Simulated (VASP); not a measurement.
# TaCu19 in VASP: single point with PBEsol

Aim: the single point of TaCu19 with PBEsol.

Program: VASP 6.6.1. These are calculated values, not measurements. Logs are shortened: lines on timing, memory, paths and dates and some standing lists are left out, and cuts for length are marked.

## 1. The cell of the first run

The cell holds a slab with vacuum, 20 atoms: a = 5.039 Å, b = 5.039 Å, c = 20.229 Å, α = 90.00°, β = 90.00°, γ = 120.00°.

## 2. Single point, PBEsol

Contents of INCAR:

```
PREC     = Accurate       # precision mode
ENCUT    = 520            # plane-wave cutoff, eV
EDIFF    = 1E-6           # SCF threshold, eV
ISMEAR   = 1              # smearing method
SIGMA    = 0.1            # smearing width, eV
LREAL    = False          # projectors in reciprocal space
LASPH    = True           # aspherical terms in the spheres
NELM     = 120            # most SCF steps
ALGO     = Normal         # electronic algorithm
ISIF     = 2              # what is computed and relaxed
LWAVE    = False          # write WAVECAR
LCHARG   = True           # write CHGCAR
LDIPOL   = True         
IDIPOL   = 3            
DIPOL    = 0.5 0.5 0.500
GGA      = PS             # functional
LELF     = True           # ELF
LVHAR    = True         
LVACPOTAV= True         
NBANDS   = 126            # bands
GGA_COMPAT= False        
NELMDL   = -8
```

Contents of KPOINTS:

```
regular mesh
0
Gamma
  6 6 1
```

Contents of POSCAR:

```
TaCu19
1.0
    5.0391457486      0.0000000000      0.0000000000
   -2.5195728743      4.3640282317      0.0000000000
    0.0000000000      0.0000000000     20.2289286383
Cu Ta
19 1
Direct
    0.0000000000      0.0000000000      0.2904391241
    1.0016706637      0.5008353319      0.2936754729
    0.4991646681      0.9983293363      0.2936754729
    0.4991646681      0.5008353319      0.2936754729
    0.3305309397      0.1652654698      0.3932686805
    0.3333333333      0.6666666667      0.3973683425
    0.8347345302      0.1652654698      0.3932686805
    0.8347345302      0.6694690603      0.3932686805
    0.6666649535      0.8333324768      0.4999972853
    0.1666675232      0.3333350465      0.4999972853
    0.1666675232      0.8333324768      0.4999972853
    1.0028028370      0.5014014185      0.6067300517
    1.0000000000      1.0000000000      0.6026260160
    0.4985985815      0.5014014185      0.6067300517
    0.4985985815      0.9971971630      0.6067300517
    0.3333333333      0.6666666667      0.7095601850
    0.3316596286      0.1658298143      0.7063237382
    0.8341701857      0.6683403714      0.7063237382
    0.8341701857      0.1658298143      0.7063237382
    0.6666666667      0.3333333333      0.5000009105
```

Potentials or basis: VASP PAW PBE potentials, release 64 (Cu, Ta_pv).

Command:

```sh
$ cat potpaw_PBE.64/Cu/POTCAR potpaw_PBE.64/Ta_pv/POTCAR > POTCAR
$ mpirun -np 1 vasp_std > vasp.out
```

OUTCAR:

```text
PREC = Accurate
   ENCUT = 520
   EDIFF = 1E-6
   ISMEAR = 1
   LREAL = False
   LASPH = True
   NELM = 120
   ISIF = 2
   GGA = PS
   NELMDL = -8

 ion  position               nearest neighbor table
   1  0.000  0.000  0.290-   3 2.52   2 2.52   4 2.52   4 2.52   3 2.52   2 2.52   7 2.53   5 2.53
                             8 2.53
   2  0.002  0.501  0.294-   8 2.49   7 2.49   4 2.51   3 2.51   1 2.52   1 2.52   4 2.53   3 2.53
                             6 2.55
   3  0.499  0.998  0.294-   5 2.49   7 2.49   2 2.51   4 2.51   1 2.52   1 2.52   4 2.53   2 2.53
                             6 2.55
   4  0.499  0.501  0.294-   8 2.49   5 2.49   2 2.51   3 2.51   1 2.52   1 2.52   2 2.53   3 2.53
                             6 2.55
   5  0.331  0.165  0.393-   3 2.49   4 2.49   7 2.50   8 2.50   6 2.52   6 2.52   1 2.53   7 2.54
                             8 2.54  11 2.60  10 2.60  20 2.61
   6  0.333  0.667  0.397-   8 2.52   5 2.52   7 2.52   7 2.52   8 2.52   5 2.52  11 2.53   9 2.53
                            10 2.53   2 2.55   4 2.55   3 2.55
   7  0.835  0.165  0.393-   3 2.49   2 2.49   5 2.50   8 2.50   6 2.52   6 2.52   1 2.53   5 2.54
                             8 2.54  10 2.60   9 2.60  20 2.61
   8  0.835  0.669  0.393-   2 2.49   4 2.49   5 2.50   7 2.50   6 2.52   6 2.52   1 2.53   7 2.54
                             5 2.54  11 2.60   9 2.60  20 2.61
   9  0.667  0.833  0.500-  11 2.52  10 2.52  20 2.52  20 2.52  11 2.52  10 2.52   6 2.53  13 2.53
[... 9 lines left out ...]
  14  0.499  0.501  0.607-  18 2.49  17 2.49  12 2.50  15 2.50  13 2.52  13 2.52  16 2.53  12 2.54
                            15 2.54  10 2.60   9 2.60  20 2.61
  15  0.499  0.997  0.607-  17 2.49  19 2.49  12 2.50  14 2.50  13 2.52  13 2.52  16 2.53  12 2.54
                            14 2.54   9 2.60  11 2.60  20 2.61
  16  0.333  0.667  0.710-  18 2.52  17 2.52  19 2.52  19 2.52  18 2.52  17 2.52  12 2.53  15 2.53
                            14 2.53
  17  0.332  0.166  0.706-  15 2.49  14 2.49  19 2.51  18 2.51  16 2.52  16 2.52  19 2.53  18 2.53
                            13 2.55
  18  0.834  0.668  0.706-  12 2.49  14 2.49  17 2.51  19 2.51  16 2.52  16 2.52  19 2.53  17 2.53
                            13 2.55
  19  0.834  0.166  0.706-  15 2.49  12 2.49  17 2.51  18 2.51  16 2.52  16 2.52  17 2.53  18 2.53
                            13 2.55
  20  0.667  0.333  0.500-  10 2.52   9 2.52  11 2.52  11 2.52  10 2.52   9 2.52  12 2.61  15 2.61
                            14 2.61   7 2.61   5 2.61   8 2.61

  LATTYP: Found a hexagonal cell.
 ALAT       =     5.0391457486
 C/A-ratio  =     4.0143567278

  Lattice vectors:

 A1 = (   5.0391457486,   0.0000000000,   0.0000000000)
 A2 = (  -2.5195728743,   4.3640282317,   0.0000000000)
 A3 = (   0.0000000000,   0.0000000000,  20.2289286383)

Analysis of symmetry for initial positions (statically):
=====================================================================
 Subroutine PRICEL returns:
 Original cell was already a primitive cell.

 Routine SETGRP: Setting up the symmetry group for a
 hexagonal supercell.
[... 158 lines left out ...]
     AMIX     =   0.40;   BMIX     =  1.00
     AMIX_MAG =   1.60;   BMIX_MAG =  1.00
  volume/ion in A,a.u.               =      22.24       150.10
  Fermi-wavevector in a.u.,A,eV,Ry     =   1.294623  2.446482 22.804022  1.676048
  Thomas-Fermi vector in A             =   2.426194
   LORBIT       =      0    0 simple, 1 ext, 2 COOP (PROOUT), +10 PAW based schemes
   GGA     = PS    functional components
   LHFCALC =     F    Hartree Fock is set to
   AEXX    =    0.0000 exact exchange contribution
   IVDW    =     0    specifies the selected vdW correction
   LEPSILON=     F    determine dielectric tensor
   LRPA    =     F    only Hartree local field effects (RPA)
 non-spin polarized calculation
 Methfessel and Paxton  Order N= 1 SIGMA  =   0.10
  energy-cutoff  :      520.00
  volume of cell :      444.85
 maximum number of plane-waves:     12039
 NGX is ok and might be reduce to    40

 number of electron     220.0000018 magnetization

 dipolmoment           0.000000      0.000000      0.003040 electrons x Angstroem

 Free energy of the ion-electron system (eV)
  ---------------------------------------------------
  ext. energy  EPLUGINS =         0.00000000
  ---------------------------------------------------
  free energy    TOTEN  =       -88.22148549 eV

  energy without entropy =      -88.21617407  energy(sigma->0) =      -88.21971502

 E-fermi :   1.7980     XC(G=0):  -7.7078

 val. band max:        1.7437550444   @ k =   0.3333   0.1667   0.0000
 cond. band min:       1.8043388382   @ k =   0.3333   0.3333   0.0000
 fundamental gap:      0.0605837939
 Fermi energy:         1.7980257237

 k-point     1 :       0.0000    0.0000    0.0000
  band No.  band energies     occupation
      1     -33.0544      2.00000
      2     -33.0544      2.00000
      3     -32.8531      2.00000
      4      -7.7825      2.00000
      5      -6.7048      2.00000
      6      -5.5661      2.00000
[... 864 lines left out ...]
    121       5.7694      0.00000
    122       5.8673      0.00000
 [bands above 122 left out]

------------------------ aborting loop because EDIFF is reached ----------------------------------------

  FORCE on cell =-STRESS in cart. coord.  units (eV):
  Direction    XX          YY          ZZ          XY          YZ          ZX
  --------------------------------------------------------------------------------------
  -------------------------------------------------------------------------------------
  Total        2.3925933      2.3925933      0.7430712      0.0000000      0.0000000      0.0000000
  in kB        8.6171194      8.6171194      2.6762316      0.0000000      0.0000000      0.0000000
  external PRESSURE =       6.6368235 kB  Pullay stress =       0.0000000 kB

 VOLUME and BASIS-vectors are now :
 -----------------------------------------------------------------------------
  energy-cutoff  :      520.00
  volume of cell :      444.85
      direct lattice vectors                 reciprocal lattice vectors
     5.039145749  0.000000000  0.000000000     0.198446334  0.114573044  0.000000000
    -2.519572874  4.364028232  0.000000000     0.000000000  0.229146089  0.000000000
     0.000000000  0.000000000 20.228928638     0.000000000  0.000000000  0.049434155

 POSITION                                       TOTAL-FORCE (eV/Angst)
 -----------------------------------------------------------------------------------
      0.00000      0.00000      5.87527        -0.000000     -0.000000     -0.022732
     -1.25347      2.18566      5.94074         0.000492      0.000284     -0.026205
     -0.00000      4.35674      5.94074        -0.000000     -0.000568     -0.026205
      1.25347      2.18566      5.94074        -0.000492      0.000284     -0.026205
      1.24920      0.72122      7.95540         0.000766      0.000443     -0.003819
     -0.00000      2.90935      8.03834        -0.000000     -0.000000      0.000114
[... 12 lines left out ...]
      3.78568      0.72369     14.28817         0.000492     -0.000284      0.026205
      2.51957      1.45468     10.11448        -0.000000     -0.000000     -0.000000
 -----------------------------------------------------------------------------------
    total drift:                               -0.000002      0.000002      0.615052

  FREE ENERGIE OF THE ION-ELECTRON SYSTEM (eV)
  ---------------------------------------------------
  free  energy   TOTEN  =       -88.2214854939 eV

  energy  without entropy=      -88.2161740702  energy(sigma->0) =      -88.21971502

 vacuum level on the upper side and lower side of the slab         6.780         6.755
```

Wall time 40 min (1 thread of Oxide Virtual Turin-like, shared host); peak memory 0.66 GiB.

What came out:

* Free energy: -88.2215 eV
* Largest force: 0.026 eV/Å
* Band gap on the k mesh: zero (bands 110 and 111 overlap by 0.07 eV)

Forces on the atoms (eV/Å):
```
Cu   0.000  0.000 -0.023
Cu   0.000  0.000 -0.026
Cu   0.000 -0.001 -0.026
Cu   0.000  0.000 -0.026
Cu   0.001  0.000 -0.004
Cu   0.000  0.000  0.000
Cu  -0.001  0.000 -0.004
Cu   0.000 -0.001 -0.004
Cu   0.000  0.000  0.000
Cu   0.000  0.000  0.000
Cu   0.000  0.000  0.000
Cu  -0.001  0.000  0.004
Cu   0.000  0.000  0.000
Cu   0.001  0.000  0.004
Cu   0.000  0.001  0.004
Cu   0.000  0.000  0.023
Cu   0.000  0.000  0.026
Cu   0.000  0.001  0.026
Cu   0.000  0.000  0.026
Ta   0.000  0.000  0.000
```

Caveat: the PAW data sets were made with another functional, which shifts forces and pressure a little; spin-orbit coupling is left out, which moves the levels of the heavy elements.

The gap in the log of VASP goes by the Fermi energy; the results here count the filled bands.